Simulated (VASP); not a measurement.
# BiTe (Fm-3m) in VASP: vibrations by perturbation theory with PBE

Aim: the vibrations by perturbation theory of BiTe with PBE.

All numbers are computed with VASP 6.6.1; they aren't measurements. Logs are shortened: lines on timing, memory, paths and dates and some standing lists are left out, and cuts for length are marked.

### 1 The cell of the first run

Symmetry: Fm-3m, No. 225, cubic system. Conventional cell: a = 6.510 Å, b = 6.510 Å, c = 6.510 Å, α = 90.00°, β = 90.00°, γ = 90.00°. Bi (site symmetry m-3m) has 6 Te at 3.25 Å within 4.3 Å. Te (site symmetry m-3m) has 6 Bi at 3.25 Å within 4.3 Å.

### 2 Vibrations by perturbation theory, PBE

The input, INCAR:

```
SYSTEM = BiTe
PREC     = Accurate       ! precision mode
ENCUT    = 520            ! plane-wave cutoff, eV
EDIFF    = 1E-8           ! SCF threshold, eV
ISMEAR   = -1             ! smearing method
SIGMA    = 0.15           ! smearing width, eV
LREAL    = .FALSE.        ! projectors in reciprocal space
LASPH    = .TRUE.         ! aspherical terms in the spheres
NELM     = 80             ! most SCF steps
ALGO     = Normal         ! electronic algorithm
ISIF     = 2              ! what is computed and relaxed
LWAVE    = .FALSE.        ! write WAVECAR
LCHARG   = .FALSE.        ! write CHGCAR
GGA      = PE             ! functional
NBANDS   = 18             ! bands
IBRION   = 8              ! ionic algorithm
NSW      = 1              ! ionic steps
```

The input, KPOINTS:

```
regular mesh
0
G
  12 12 12
  0 0 0
```

The input, POSCAR:

```
BiTe
1.0
    0.0000000000      3.2548539405      3.2548539405
    3.2548539405      0.0000000000      3.2548539405
    3.2548539405      3.2548539405      0.0000000000
Bi Te
1 1
Direct
    0.0000000000      0.0000000000      0.0000000000
    0.5000000000      0.5000000000      0.5000000000
```

Potentials or basis: VASP PAW PBE potentials, release 64 (Bi_d, Te).

Started as:

```sh
$ cat potpaw_PBE.64/Bi_d/POTCAR potpaw_PBE.64/Te/POTCAR > POTCAR
$ mpirun -np 1 vasp_std > vasp.out
```

OUTCAR:

```text
SYSTEM = BiTe
   PREC = Accurate
   ENCUT = 520
   EDIFF = 1E-8
   ISMEAR = -1
   LREAL = .FALSE.
   LASPH = .TRUE.
   NELM = 80
   ISIF = 2
   GGA = PE
   IBRION = 8
   NSW = 1

 ion  position               nearest neighbor table
   1  0.000  0.000  0.000-   2 3.25   2 3.25   2 3.25   2 3.25   2 3.25   2 3.25
   2  0.500  0.500  0.500-   1 3.25   1 3.25   1 3.25   1 3.25   1 3.25   1 3.25

  LATTYP: Found a face centered cubic cell.
 ALAT       =     6.5097078810

  Lattice vectors:

 A1 = (   0.0000000000,   3.2548539405,   3.2548539405)
 A2 = (   3.2548539405,   0.0000000000,   3.2548539405)
 A3 = (   3.2548539405,   3.2548539405,   0.0000000000)

Analysis of symmetry for initial positions (statically):
=====================================================================
 Subroutine PRICEL returns:
 Original cell was already a primitive cell.

 Routine SETGRP: Setting up the symmetry group for a
 face centered cubic supercell.

 Subroutine GETGRP returns: Found 48 space group operations
 (whereof 48 operations were pure point group operations)
 out of a pool of 48 trial point group operations.

The static configuration has the point symmetry O_h .

Analysis of symmetry for dynamics (positions and initial velocities):
=====================================================================
 Subroutine PRICEL returns:
 Original cell was already a primitive cell.

 Routine SETGRP: Setting up the symmetry group for a
 face centered cubic supercell.

 Subroutine GETGRP returns: Found 48 space group operations
 (whereof 48 operations were pure point group operations)
 out of a pool of 48 trial point group operations.

The dynamic configuration has the point symmetry O_h .

 Subroutine INISYM returns: Found 48 space group operations
 (whereof 48 operations are pure point group operations),
 and found     1 'primitive' translations

----------------------------------------------------------------------------------------

                                     Primitive cell

  volume of cell :      68.9643

  direct lattice vectors                    reciprocal lattice vectors
     0.000000000  3.254853940  3.254853940    -0.153616724  0.153616724  0.153616724
     3.254853940  0.000000000  3.254853940     0.153616724 -0.153616724  0.153616724
     3.254853940  3.254853940  0.000000000     0.153616724  0.153616724 -0.153616724

  length of vectors
     4.603058586  4.603058586  4.603058586     0.266071971  0.266071971  0.266071971

  position of ions in fractional coordinates (direct lattice)
     0.000000000  0.000000000  0.000000000
     0.500000000  0.500000000  0.500000000

  ion indices of the primitive-cell ions
   primitive index   ion index
                 1           1
                 2           2

----------------------------------------------------------------------------------------

 KPOINTS: regular mesh

Automatic generation of k-mesh.
 Grid dimensions read from file:
 generate k-points for:   12   12   12

 Generating k-lattice:

  Cartesian coordinates                     Fractional coordinates (reciprocal lattice)
    -0.012801394  0.012801394  0.012801394     0.083333333  0.000000000  0.000000000
     0.012801394 -0.012801394  0.012801394     0.000000000  0.083333333  0.000000000
     0.012801394  0.012801394 -0.012801394     0.000000000  0.000000000  0.083333333

  Length of vectors
     0.022172664  0.022172664  0.022172664

  Shift w.r.t. Gamma in fractional coordinates (k-lattice)
     0.000000000  0.000000000  0.000000000

 Subroutine IBZKPT returns following result:
 ===========================================

 Found     72 irreducible k-points:

 Following reciprocal coordinates:
            Coordinates               Weight
  0.000000  0.000000  0.000000      1.000000
  0.083333  0.000000  0.000000      8.000000
  0.166667  0.000000  0.000000      8.000000
  0.250000  0.000000  0.000000      8.000000
  0.333333  0.000000  0.000000      8.000000
  0.416667  0.000000  0.000000      8.000000
[... 16 lines left out ...]
  0.500000  0.166667  0.000000     24.000000
 -0.416667  0.166667  0.000000     24.000000
 [... further k-points ...]
   k-points           NKPTS =     72   k-points in BZ     NKDIM =     72   number of bands    NBANDS=     18
   number of dos      NEDOS =    301   number of ions     NIONS =      2
   total plane-waves  NPLWV =  46656
   dimension x,y,z NGX =    36 NGY =   36 NGZ =   36
   dimension x,y,z NGXF=    72 NGYF=   72 NGZF=   72
   ions per type =               1   1
   NGX,Y,Z   is equivalent  to a cutoff of  13.00, 13.00, 13.00 a.u.
   NGXF,Y,Z  is equivalent  to a cutoff of  26.00, 26.00, 26.00 a.u.
 SYSTEM =  BiTe
   PREC   = accura    normal or accurate (medium, high low for compatibility)
   ISTART =      0    job   : 0-new  1-cont  2-samecut
   ICHARG =      2    charge: 1-file 2-atom 10-const
   ISPIN  =      1    spin polarized calculation?
   LNONCOLLINEAR =      F non collinear calculations
   LSORBIT =      F    spin-orbit coupling
   LASPH  =      T    aspherical Exc in radial PAW
   ENCUT  =  520.0 eV  38.22 Ry    6.18 a.u.   8.56  8.56  8.56*2*pi/ulx,y,z
   NELM   =     80;   NELMIN=  2; NELMDL= -5     # of ELM steps
   EDIFF  = 0.1E-07   stopping-criterion for ELM
   LREAL  =      F    real-space projection
   EDIFFG = 0.1E-06   stopping-criterion for IOM
   NSW    =      1    number of steps for IOM
   IBRION =      8    ionic relax: 0-MD 1-quasi-New 2-CG
   NFREE  =      0    steps in history (QN), initial steepest desc. (CG)
   ISIF   =      2    stress and relaxation
   ISYM   =      2    0-nonsym 1-usesym 2-fastsym
   POTIM  = 0.5000    time-step for ionic-motion
   TEBEG  =    0.0;   TEEND  =   0.0 temperature during run
   PSTRESS=    0.0 pullay stress
   NELECT =      21.0000    total number of electrons
   NUPDOWN=      -1.0000    fix difference up-down
   EMIN   =  10.00;   EMAX   =-10.00  energy-range for DOS
   EFERMI =   0.00;   METHOD = LEGACY
   ISMEAR =    -1;   SIGMA  =   0.15  broadening in eV -4-tet -1-fermi 0-gaus
   EFERMI_NEDOS =   21; number of points for ismear=-14 and -15
   IALGO  =     38    algorithm
   IMIX   =      4    mixing-type and parameters
     AMIX     =   0.40;   BMIX     =  1.00
     AMIX_MAG =   1.60;   BMIX_MAG =  1.00
  volume/ion in A,a.u.               =      34.48       232.70
  Fermi-wavevector in a.u.,A,eV,Ry     =   1.101387  2.081319 16.504578  1.213052
  Thomas-Fermi vector in A             =   2.237813
   LORBIT       =      0    0 simple, 1 ext, 2 COOP (PROOUT), +10 PAW based schemes
   GGA     = PE    functional components
   LHFCALC =     F    Hartree Fock is set to
   AEXX    =    0.0000 exact exchange contribution
   IVDW    =     0    specifies the selected vdW correction
   LEPSILON=     F    determine dielectric tensor
   LRPA    =     F    only Hartree local field effects (RPA)
 non-spin polarized calculation
  energy-cutoff  :      520.00
  volume of cell :       68.96
 maximum number of plane-waves:      1880
 NGX is ok and might be reduce to    36

--------------------------------------- Ionic step        1  -------------------------------------------

 number of electron      20.9999995 magnetization

 Free energy of the ion-electron system (eV)
  ---------------------------------------------------
  ext. energy  EPLUGINS =         0.00000000
  ---------------------------------------------------
  free energy    TOTEN  =        -7.22905650 eV

  energy without entropy =       -7.12280271  energy(sigma->0) =       -7.17592960

 E-fermi :   6.4451     XC(G=0):  -9.3518

 val. band max:        6.4023554872   @ k =  -0.2500   0.2500   0.0000
 cond. band min:       6.4564336722   @ k =   0.2500   0.1667   0.0000
 fundamental gap:      0.0540781851
 Fermi energy:         6.4451039877

 k-point     1 :       0.0000    0.0000    0.0000
  band No.  band energies     occupation
      1     -16.7218      2.00000
      2     -16.7218      2.00000
      3     -16.7199      2.00000
      4     -16.7199      2.00000
      5     -16.7199      2.00000
      6      -6.9664      2.00000
[... 481 lines left out ...]
      5     -16.7133      2.00000
      6      -5.0339      2.00000
[... 10 lines left out ...]
     17      15.8467      0.00000
     18      17.0226      0.00000

 [... further k-points ...]
[... 5 lines left out ...]
  --------------------------------------------------------------------------------------
  -------------------------------------------------------------------------------------
  Total       -0.0199523     -0.0199523     -0.0199523      0.0000000      0.0000000      0.0000000
  in kB       -0.4635308     -0.4635308     -0.4635308      0.0000000      0.0000000      0.0000000
  external PRESSURE =      -0.4635308 kB  Pullay stress =       0.0000000 kB

 VOLUME and BASIS-vectors are now :
 -----------------------------------------------------------------------------
  energy-cutoff  :      520.00
  volume of cell :       68.96
      direct lattice vectors                 reciprocal lattice vectors
     0.000000000  3.254853940  3.254853940    -0.153616724  0.153616724  0.153616724
     3.254853940  0.000000000  3.254853940     0.153616724 -0.153616724  0.153616724
     3.254853940  3.254853940  0.000000000     0.153616724  0.153616724 -0.153616724

 POSITION                                       TOTAL-FORCE (eV/Angst)
 -----------------------------------------------------------------------------------
      0.00000      0.00000      0.00000         0.000000      0.000000     -0.000000
      3.25485      3.25485      3.25485         0.000000      0.000000      0.000000
 -----------------------------------------------------------------------------------
    total drift:                               -0.000000      0.000000      0.000000

  FREE ENERGIE OF THE ION-ELECTRON SYSTEM (eV)
  ---------------------------------------------------
  free  energy   TOTEN  =        -7.2290565001 eV

  energy  without entropy=       -7.1228027086  energy(sigma->0) =       -7.17592960

[... ionic steps 2 to 3 ...]

--------------------------------------- Ionic step        4  -------------------------------------------

------------------------ aborting loop because EDIFF is reached ----------------------------------------

[... ionic steps 5 to 6 ...]

--------------------------------------- Ionic step        7  -------------------------------------------

 Free energy of the ion-electron system (eV)
  ---------------------------------------------------
  ---------------------------------------------------
  free energy    TOTEN  =        -0.04693627 eV

  energy without entropy =       -0.04693629

------------------------ aborting loop because EDIFF is reached ----------------------------------------

 INTERNAL STRAIN TENSOR  FOR ION    2  DIRECTION 1   (eV/Angst):
 -----------------------------------------------------------------------------
     0.01525  0.00000  0.00000
    -0.00000  0.00804  0.00000
     0.00000  0.00000  0.00804

 INTERNAL STRAIN TENSOR FOR ION    2 for displacements in x,y,z  (eV/Angst):
          X           Y           Z          XY          YZ          ZX
  --------------------------------------------------------------------------------
  x     0.00000     0.00000     0.00000     0.00000     0.00000     0.00000
  y     0.00000     0.00000     0.00000     0.00000     0.00000     0.00000
  z     0.00000     0.00000     0.00000     0.00000     0.00000     0.00000

 SECOND DERIVATIVES (NOT SYMMETRIZED)
 ------------------------------------
               1X          1Y          1Z          2X          2Y          2Z
  1X    -2.098900    0.000000    0.000000    2.098900    0.000000    0.000000
  1Y     0.000000   -2.098900    0.000000    0.000000    2.098900    0.000000
  1Z     0.000000    0.000000   -2.098900    0.000000    0.000000    2.098900
  2X     2.131869    0.000000    0.000000   -2.131869    0.000000    0.000000
  2Y     0.000000    2.131869    0.000000    0.000000   -2.131869    0.000000
  2Z     0.000000    0.000000    2.131869    0.000000    0.000000   -2.131869

 Eigenvectors and eigenvalues of the dynamical matrix
 ----------------------------------------------------

   1 f  =    2.556958 THz    16.065843 2PiTHz   85.290950 cm-1    10.574725 meV
             X         Y         Z           dx          dy          dz
      0.000000  0.000000  0.000000     0.612739   -0.000000    0.000000
      3.254854  3.254854  3.254854    -0.790285    0.000000    0.000000
[... 21 lines left out ...]
   6 f/i=    0.009649 THz     0.060625 2PiTHz    0.321850 cm-1     0.039904 meV
             X         Y         Z           dx          dy          dz
      0.000000  0.000000  0.000000    -0.194587    0.694984   -0.321998
      3.254854  3.254854  3.254854    -0.150871    0.538849   -0.249658

--------------------------------------------------------------------------------------------------------

 ELASTIC MODULI CONTR FROM IONIC RELAXATION (kBar)
 Direction    XX          YY          ZZ          XY          YZ          ZX
 --------------------------------------------------------------------------------
 XX           0.0000      0.0000      0.0000      0.0000      0.0000      0.0000
 YY           0.0000      0.0000      0.0000      0.0000      0.0000      0.0000
 ZZ           0.0000      0.0000      0.0000      0.0000      0.0000      0.0000
 XY           0.0000      0.0000      0.0000      0.0000      0.0000      0.0000
 YZ           0.0000      0.0000      0.0000      0.0000      0.0000      0.0000
 ZX           0.0000      0.0000      0.0000      0.0000      0.0000      0.0000
 --------------------------------------------------------------------------------
```

It took 5.8 min on 1 thread of Intel Xeon 6975P-C (Granite Rapids), shared host; peak memory 0.56 GiB.

Results:

| Item | Value |
| --- | --- |
| Highest phonon frequency at Γ, LO-TO splitting left out | 85 cm⁻¹ |

Phonon frequencies in cm⁻¹ (negative: imaginary):
```
              q point     frequencies
(0.000, 0.000, 0.000)  0 0 0 85 85 85
```

Caveat: spin-orbit coupling is left out, which moves the levels of the heavy elements.
